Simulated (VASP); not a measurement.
**PtSe2: single point with PBE**

Slab: PtSe2, a slab with vacuum.

```
Pt Se
1.0
     3.70279    0.00000    0.00000
    -1.85139    3.20671    0.00000
     0.00000    0.00000   30.06206
Pt Se
1 2
Direct
  0.00000 0.00000 0.29938
  0.33333 0.66667 0.34324
  0.66667 0.33333 0.25553
```

```json
{
  "Program": "VASP 6.6.1",
  "Task": "single point",
  "Functional": "PBE",
  "Potentials or basis": "VASP PAW PBE potentials, release 64 (Pt, Se)",
  "Cutoff": "520 eV",
  "k mesh": "12 × 12 × 1",
  "Occupations": "gaussian, width 0.01 eV",
  "Spin": "no spin polarisation"
}
```

The largest force is 0.175 eV/Å and the band gap on the k mesh is 1.38 eV, indirect (least direct gap 1.67 eV).

Forces on the atoms (eV/Å):
```
Pt   0.000  0.000  0.000
Se   0.000  0.000  0.175
Se   0.000  0.000 -0.175
```

Levels at points of the mesh, in eV from the valence-band top:
| k point | band 7 | band 8 | band 9 | band 10 | band 11 | band 12 | band 13 | band 14 | band 15 | band 16 |
| --- | --- | --- | --- | --- | --- | --- | --- | --- | --- | --- |
| (0.00, 0.00, 0.00) | -2.91 | -1.30 | -0.67 | 0.00 | 0.00 | 2.99 | 2.99 | 4.52 | 5.20 | 5.59 |
| (0.50, 0.00, 0.00) | -2.35 | -2.34 | -1.98 | -1.82 | -1.47 | 2.42 | 2.72 | 4.68 | 6.16 | 7.60 |

Wall time 5.9 min on 1 thread of Intel(R) Xeon(R) Platinum 8175M CPU @ 2.50GHz (Skylake/Cascade Lake) (shared host), peak memory 0.5 GiB.

Caveat: spin-orbit coupling is left out, which moves the levels of the heavy elements.
